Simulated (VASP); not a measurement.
Write the native input for VASP 6.6.1 that does the following.

- Task: single point
- Functional: PBE
- Potentials or basis: VASP PAW PBE potentials, release 64 (Ge_d, Pd, Ir)
- Cutoff: 500 eV
- k mesh: 4 × 4 × 4
- Occupations: gaussian, width 0.2 eV
- Spin: no spin polarisation
- Dipole correction: no
- Further INCAR settings: ALGO = Normal; EDIFF = 1e-06; NBANDS = 34

The structure of GeIrPd3 lies in POSCAR:

```
GeIrPd3
1.0
    4.5360860567      0.0000000000      0.0000000000
    0.0000000000      4.5360860567      0.0000000000
    0.0000000000      0.0000000000      4.5370246865
Ge Pd Ir
1 3 1
Direct
    0.0000000000      0.0000000000      0.0000000000
    0.0000000000      0.0000000000      0.5000000000
    0.5000000000      0.0000000000      0.0000000000
    0.0000000000      0.5000000000      0.0000000000
    0.5000000000      0.5000000000      0.5000000000
```

The cell was generated, and may not be a known phase.

The input as run:

INCAR

```
PREC = Accurate
ENCUT = 500
EDIFF = 1E-6
ISMEAR = 0
SIGMA = 0.2
LREAL = False
LASPH = True
NELM = 120
ALGO = Normal
ISIF = 2
LWAVE = False
LCHARG = True
GGA = PE
LELF = True
LVHAR = True
NBANDS = 34
GGA_COMPAT = False
```

KPOINTS

```
Automatic mesh
0
Gamma
  4 4 4
```

Potentials or basis: VASP PAW PBE potentials, release 64 (Ge_d, Pd, Ir).

Run with:

```sh
$ cat potpaw_PBE.64/Ge_d/POTCAR potpaw_PBE.64/Pd/POTCAR potpaw_PBE.64/Ir/POTCAR > POTCAR
$ mpirun -np 1 vasp_std > vasp.out
```

It gave:

* Pressure: 0.5 GPa
* Band gap on the k mesh: zero (an odd number of electrons rules out a gap without spin polarisation)

Caveat: spin-orbit coupling is left out, which moves the levels of the heavy elements.

Run time: 57 s on 1 thread of Intel Xeon 8481C (shared host), peak memory 0.24 GiB.
